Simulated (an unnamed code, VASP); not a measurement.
## Two plane-wave programs on CdTe

```
Cd Te
1.0
     0.00000    3.27990    3.27990
     3.27990    0.00000    3.27990
     3.27990    3.27990    0.00000
Cd Te
1 1
Direct
  0.00000 0.00000 0.00000
  0.25000 0.25000 0.25000
```

Alike in both runs: task single point; functional HSE06; k mesh 4 × 4 × 4; no spin polarisation.

```csv
,VASP,unnamed code
version,VASP 6.6.1,unnamed code
potentials or method,"VASP PAW PBE potentials, release 64 (Cd, Te)","plane waves, PAW"
plane-wave cutoff (eV),520,420
occupations,"gaussian, width 0.01 eV",fixed
valence electrons in the cell,18,36
```

|  | VASP | unnamed code | unnamed code less VASP |
| --- | --- | --- | --- |
| gap on the k mesh at the Fermi level (eV) | 1.44 | 1.53 | +0.083 |
| pressure (GPa) | 0.2 | 0.2 | +0.03 |

VASP's potentials hold 18 valence electrons a cell and the unnamed code's 36, so a difference there can come from the potentials and not from the codes. The unnamed code's warnings: stress exchange threshold loose, stress scf threshold loose.

Neither program's run includes spin-orbit coupling.

Run times:

|  | VASP | unnamed code |
| --- | --- | --- |
| wall time | not given | 22 s |
| run on | 1 core | 2 threads |
| processor | Intel Xeon Platinum 8488C (Sapphire Rapids) | Intel Xeon 6975P-C (Granite Rapids) |
| launch command | `mpirun -np 1 vasp_std > vasp.out` | `dft run input.yaml --threads 2 --pin off --max-ram 4608MiB --backend cpu --events-out ev --progress --plain --runs-dir out` |

Each run was timed once on a shared host, so it is rough. A run may also have computed things that aren't shown. The unnamed code was a development build.
